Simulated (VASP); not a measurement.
# AlRu (P4/mmm) in VASP: further runs, part 2 of 2

VASP 6.6.1. The steps go on from the part before.

## 3. Single point, PBEsol (strain +0.025 along x and y, +0.050 along z)

Input file INCAR:

```
SYSTEM = AlRu
  PREC = Accurate
  ENCUT = 520
  EDIFF = 1E-7
  ISMEAR = 0
  SIGMA = 0.15
  LREAL = .False.
  LASPH = .True.
  NELM = 100
  ALGO = Fast
  ISIF = 2
  LWAVE = .False.
  LCHARG = .False.
  GGA = PS
  NBANDS = 16
```

Input file KPOINTS:

```
regular mesh
0
Gamma
  16 16 16
  0 0 0
```

Input file POSCAR:

```
AlRu
1.0
    3.0663900000      0.0000000000      0.0000000000
    0.0000000000      3.0663900000      0.0000000000
    0.0000000000      0.0000000000      3.1411800000
Al Ru
1 1
Direct
    0.0000000000      0.0000000000      0.0000000000
    0.5000000000      0.5000000000      0.5000000000
```

Potentials or basis: VASP PAW PBE potentials, release 64 (Al, Ru_pv).

Started as:

```console
$ cat potpaw_PBE.64/Al/POTCAR potpaw_PBE.64/Ru_pv/POTCAR > POTCAR
$ mpirun -np 1 vasp_std > vasp.out
```

OUTCAR:

```text
SYSTEM = AlRu
   PREC = Accurate
   ENCUT = 520
   EDIFF = 1E-7
   ISMEAR = 0
   LREAL = .False.
   LASPH = .True.
   NELM = 100
   ISIF = 2
   GGA = PS

 ion  position               nearest neighbor table
   1  0.000  0.000  0.000-   2 2.68   2 2.68   2 2.68   2 2.68   2 2.68   2 2.68   2 2.68   2 2.68

   2  0.500  0.500  0.500-   1 2.68   1 2.68   1 2.68   1 2.68   1 2.68   1 2.68   1 2.68   1 2.68

  LATTYP: Found a simple tetragonal cell.
 ALAT       =     3.0663900000
 C/A-ratio  =     1.0243902439

  Lattice vectors:

 A1 = (   3.0663900000,   0.0000000000,   0.0000000000)
 A2 = (   0.0000000000,   3.0663900000,   0.0000000000)
 A3 = (   0.0000000000,   0.0000000000,   3.1411800000)

Analysis of symmetry for initial positions (statically):
=====================================================================
 Subroutine PRICEL returns:
 Original cell was already a primitive cell.

 Routine SETGRP: Setting up the symmetry group for a
 simple tetragonal supercell.

 Subroutine GETGRP returns: Found 16 space group operations
 (whereof 16 operations were pure point group operations)
 out of a pool of 16 trial point group operations.

The static configuration has the point symmetry D_4h.

Analysis of symmetry for dynamics (positions and initial velocities):
=====================================================================
 Subroutine PRICEL returns:
 Original cell was already a primitive cell.

 Routine SETGRP: Setting up the symmetry group for a
 simple tetragonal supercell.

 Subroutine GETGRP returns: Found 16 space group operations
 (whereof 16 operations were pure point group operations)
 out of a pool of 16 trial point group operations.

The dynamic configuration has the point symmetry D_4h.

 Subroutine INISYM returns: Found 16 space group operations
 (whereof 16 operations are pure point group operations),
 and found     1 'primitive' translations

----------------------------------------------------------------------------------------

                                     Primitive cell

  volume of cell :      29.5357

  direct lattice vectors                    reciprocal lattice vectors
     3.066390000  0.000000000  0.000000000     0.326116378  0.000000000  0.000000000
     0.000000000  3.066390000  0.000000000     0.000000000  0.326116378  0.000000000
     0.000000000  0.000000000  3.141180000     0.000000000  0.000000000  0.318351702

  length of vectors
     3.066390000  3.066390000  3.141180000     0.326116378  0.326116378  0.318351702

  position of ions in fractional coordinates (direct lattice)
     0.000000000  0.000000000  0.000000000
     0.500000000  0.500000000  0.500000000

  ion indices of the primitive-cell ions
   primitive index   ion index
                 1           1
                 2           2

----------------------------------------------------------------------------------------

 KPOINTS: regular mesh

Automatic generation of k-mesh.
 Grid dimensions read from file:
 generate k-points for:   16   16   16

 Generating k-lattice:

  Cartesian coordinates                     Fractional coordinates (reciprocal lattice)
     0.020382274  0.000000000  0.000000000     0.062500000  0.000000000  0.000000000
     0.000000000  0.020382274  0.000000000     0.000000000  0.062500000  0.000000000
     0.000000000  0.000000000  0.019896981     0.000000000  0.000000000  0.062500000

  Length of vectors
     0.020382274  0.020382274  0.019896981

  Shift w.r.t. Gamma in fractional coordinates (k-lattice)
     0.000000000  0.000000000  0.000000000

 Subroutine IBZKPT returns following result:
 ===========================================

 Found    405 irreducible k-points:

 Following reciprocal coordinates:
            Coordinates               Weight
  0.000000  0.000000  0.000000      1.000000
  0.062500  0.000000  0.000000      4.000000
  0.125000  0.000000  0.000000      4.000000
  0.187500  0.000000  0.000000      4.000000
  0.250000  0.000000  0.000000      4.000000
  0.312500  0.000000  0.000000      4.000000
[... 16 lines left out ...]
  0.437500  0.125000  0.000000      8.000000
  0.500000  0.125000  0.000000      4.000000
 [... further k-points ...]
   k-points           NKPTS =    405   k-points in BZ     NKDIM =    405   number of bands    NBANDS=     16
   number of dos      NEDOS =    301   number of ions     NIONS =      2
   total plane-waves  NPLWV =  13824
   dimension x,y,z NGX =    24 NGY =   24 NGZ =   24
   dimension x,y,z NGXF=    48 NGYF=   48 NGZF=   48
   ions per type =               1   1
   NGX,Y,Z   is equivalent  to a cutoff of  13.01, 13.01, 12.70 a.u.
   NGXF,Y,Z  is equivalent  to a cutoff of  26.02, 26.02, 25.40 a.u.
 SYSTEM =  AlRu
   PREC   = accura    normal or accurate (medium, high low for compatibility)
   ISTART =      0    job   : 0-new  1-cont  2-samecut
   ICHARG =      2    charge: 1-file 2-atom 10-const
   ISPIN  =      1    spin polarized calculation?
   LNONCOLLINEAR =      F non collinear calculations
   LSORBIT =      F    spin-orbit coupling
   LASPH  =      T    aspherical Exc in radial PAW
   ENCUT  =  520.0 eV  38.22 Ry    6.18 a.u.   5.70  5.70  5.84*2*pi/ulx,y,z
   NELM   =    100;   NELMIN=  2; NELMDL= -5     # of ELM steps
   EDIFF  = 0.1E-06   stopping-criterion for ELM
   LREAL  =      F    real-space projection
   EDIFFG = 0.1E-05   stopping-criterion for IOM
   NSW    =      0    number of steps for IOM
   IBRION =     -1    ionic relax: 0-MD 1-quasi-New 2-CG
   NFREE  =      0    steps in history (QN), initial steepest desc. (CG)
   ISIF   =      2    stress and relaxation
   ISYM   =      2    0-nonsym 1-usesym 2-fastsym
   POTIM  = 0.5000    time-step for ionic-motion
   TEBEG  =    0.0;   TEEND  =   0.0 temperature during run
   PSTRESS=    0.0 pullay stress
   NELECT =      17.0000    total number of electrons
   NUPDOWN=      -1.0000    fix difference up-down
   EMIN   =  10.00;   EMAX   =-10.00  energy-range for DOS
   EFERMI =   0.00;   METHOD = LEGACY
   ISMEAR =     0;   SIGMA  =   0.15  broadening in eV -4-tet -1-fermi 0-gaus
   EFERMI_NEDOS =   21; number of points for ismear=-14 and -15
   IALGO  =     68    algorithm
   IMIX   =      4    mixing-type and parameters
     AMIX     =   0.40;   BMIX     =  1.00
     AMIX_MAG =   1.60;   BMIX_MAG =  1.00
  volume/ion in A,a.u.               =      14.77        99.66
  Fermi-wavevector in a.u.,A,eV,Ry     =   1.361785  2.573401 25.231445  1.854459
  Thomas-Fermi vector in A             =   2.488331
   LORBIT       =      0    0 simple, 1 ext, 2 COOP (PROOUT), +10 PAW based schemes
   GGA     = PS    functional components
   LHFCALC =     F    Hartree Fock is set to
   AEXX    =    0.0000 exact exchange contribution
   IVDW    =     0    specifies the selected vdW correction
   LEPSILON=     F    determine dielectric tensor
   LRPA    =     F    only Hartree local field effects (RPA)
 non-spin polarized calculation
 RMM-DIIS sequential band-by-band and
 Gauss-broadening in eV      SIGMA  =   0.15
  energy-cutoff  :      520.00
  volume of cell :       29.54
 maximum number of plane-waves:       820
 NGX is ok and might be reduce to    24

 number of electron      17.0000004 magnetization

 Free energy of the ion-electron system (eV)
  ---------------------------------------------------
  ext. energy  EPLUGINS =         0.00000000
  ---------------------------------------------------
  free energy    TOTEN  =       -15.31248958 eV

  energy without entropy =      -15.29077777  energy(sigma->0) =      -15.30163367

 E-fermi :   9.2931     XC(G=0): -12.1898

 val. band max:        9.2873248419   @ k =   0.5000   0.4375   0.1250
 cond. band min:       9.2940740013   @ k =   0.3750   0.3125   0.3750
 fundamental gap:      0.0067491594
 Fermi energy:         9.2930680091

 k-point     1 :       0.0000    0.0000    0.0000
  band No.  band energies     occupation
      1     -32.4241      2.00000
      2     -32.4033      2.00000
      3     -32.4033      2.00000
      4       0.1568      2.00000
      5       6.1769      2.00000
      6       6.1862      2.00000
[... 8 lines left out ...]
     15      21.2991      0.00000
     16      22.5950      0.00000
[... 419 lines left out ...]
 k-point    24 :       0.5000    0.1250    0.0000
  band No.  band energies     occupation
      1     -32.5570      2.00000
      2     -32.4124      2.00000
      3     -32.4085      2.00000
      4       4.0523      2.00000
      5       4.2015      2.00000
      6       7.0522      2.00000
[... 8 lines left out ...]
     15      20.3488      0.00000
     16      23.5750      0.00000

 [... further k-points ...]
[... 5 lines left out ...]
  --------------------------------------------------------------------------------------
  -------------------------------------------------------------------------------------
  Total       -3.3758396     -3.3758396     -3.9297463      0.0000000     -0.0000000     -0.0000000
  in kB     -183.1237984   -183.1237984   -213.1706912      0.0000000     -0.0000000     -0.0000000
  external PRESSURE =    -193.1394293 kB  Pullay stress =       0.0000000 kB

 VOLUME and BASIS-vectors are now :
 -----------------------------------------------------------------------------
  energy-cutoff  :      520.00
  volume of cell :       29.54
      direct lattice vectors                 reciprocal lattice vectors
     3.066390000  0.000000000  0.000000000     0.326116378  0.000000000  0.000000000
     0.000000000  3.066390000  0.000000000     0.000000000  0.326116378  0.000000000
     0.000000000  0.000000000  3.141180000     0.000000000  0.000000000  0.318351702

 POSITION                                       TOTAL-FORCE (eV/Angst)
 -----------------------------------------------------------------------------------
      0.00000      0.00000      0.00000         0.000000      0.000000      0.000000
      1.53320      1.53320      1.57059         0.000000      0.000000      0.000000
 -----------------------------------------------------------------------------------
    total drift:                                0.000000     -0.000000     -0.000000

  FREE ENERGIE OF THE ION-ELECTRON SYSTEM (eV)
  ---------------------------------------------------
  free  energy   TOTEN  =       -15.3124895770 eV

  energy  without entropy=      -15.2907777686  energy(sigma->0) =      -15.30163367
```

OSZICAR:

```text
N       E                     dE             d eps       ncg     rms          rms(c)
DAV:   1     0.111435209808E+03    0.11144E+03   -0.90875E+03 13304   0.970E+02
DAV:   2    -0.142560465325E+02   -0.12569E+03   -0.11938E+03 15304   0.285E+02
DAV:   3    -0.160603587179E+02   -0.18043E+01   -0.17984E+01 15808   0.357E+01
DAV:   4    -0.160744765906E+02   -0.14118E-01   -0.14099E-01 17256   0.327E+00
DAV:   5    -0.160746933112E+02   -0.21672E-03   -0.21637E-03 15784   0.375E-01    0.107E+01
RMM:   6    -0.154522064884E+02    0.62249E+00   -0.24274E+00 13354   0.120E+01    0.240E+00
RMM:   7    -0.153329338568E+02    0.11927E+00   -0.18685E-01 13617   0.341E+00    0.161E+00
RMM:   8    -0.153129499212E+02    0.19984E-01   -0.21406E-02 13954   0.101E+00    0.205E-01
RMM:   9    -0.153125046734E+02    0.44525E-03   -0.15951E-03 14507   0.298E-01    0.118E-01
RMM:  10    -0.153124882781E+02    0.16395E-04   -0.18729E-04 15807   0.116E-01    0.214E-02
RMM:  11    -0.153124901726E+02   -0.18944E-05   -0.38912E-05 15803   0.463E-02    0.163E-02
RMM:  12    -0.153124896613E+02    0.51122E-06   -0.96609E-06 16530   0.232E-02    0.598E-03
RMM:  13    -0.153124894626E+02    0.19878E-06   -0.19534E-06 16156   0.102E-02    0.362E-03
RMM:  14    -0.153124896164E+02   -0.15384E-06   -0.41517E-07 13519   0.433E-03    0.474E-03
RMM:  15    -0.153124897304E+02   -0.11399E-06   -0.10358E-07 11505   0.209E-03    0.131E-02
RMM:  16    -0.153124896161E+02    0.11430E-06   -0.24370E-08  9944   0.119E-03    0.344E-03
RMM:  17    -0.153124895770E+02    0.39056E-07   -0.68576E-09  7389   0.523E-04
   1 F= -.15312490E+02 E0= -.15301634E+02  d E =-.217118E-01
```

stdout:

```text
POSCAR found type information on POSCAR AlRu
 POSCAR found :  2 types and       2 ions
 scaLAPACK will be used
 -----------------------------------------------------------------------------
|                                                                             |
|                                                                             |
|     You enforced a specific xc type in the INCAR file but a different       |
|     I HOPE YOU KNOW WHAT YOU ARE DOING!                                     |
|                                                                             |
 -----------------------------------------------------------------------------

 LDA part: xc-table for (Slater+PW92), standard interpolation
 POSCAR, INCAR and KPOINTS ok, starting setup
 FFT: planning ... GRIDC
 FFT: planning ... GRID_SOFT
 FFT: planning ... GRID
 WAVECAR not read
 entering main loop
WARNING in EDDRMM: call to ZHEGV failed, returncode =   8  4     16
WARNING in EDDRMM: call to ZHEGV failed, returncode =   8  4     16
WARNING in EDDRMM: call to ZHEGV failed, returncode =   8  4     15
 num prob WARNING in EDDRMM: call to ZHEGV failed, returncode =   6  3     15
 num prob RMM:  17    -0.153124895770E+02    0.39056E-07   -0.68576E-09  7389   0.523E-04
```

It took 1.8 min on 1 thread of Intel Xeon 6975P-C (Granite Rapids), shared host; peak memory 0.28 GiB.

Results:

- Free energy: -15.3125 eV
- Pressure: -19.3 GPa
- Band gap on the k mesh: zero (an odd number of electrons rules out a gap without spin polarisation)

Caveat: the cell differs from its parent crystal (strain +0.025 along x and y, +0.050 along z); the cell stands under tension; the PAW data sets were made with another functional, which shifts forces and pressure a little.
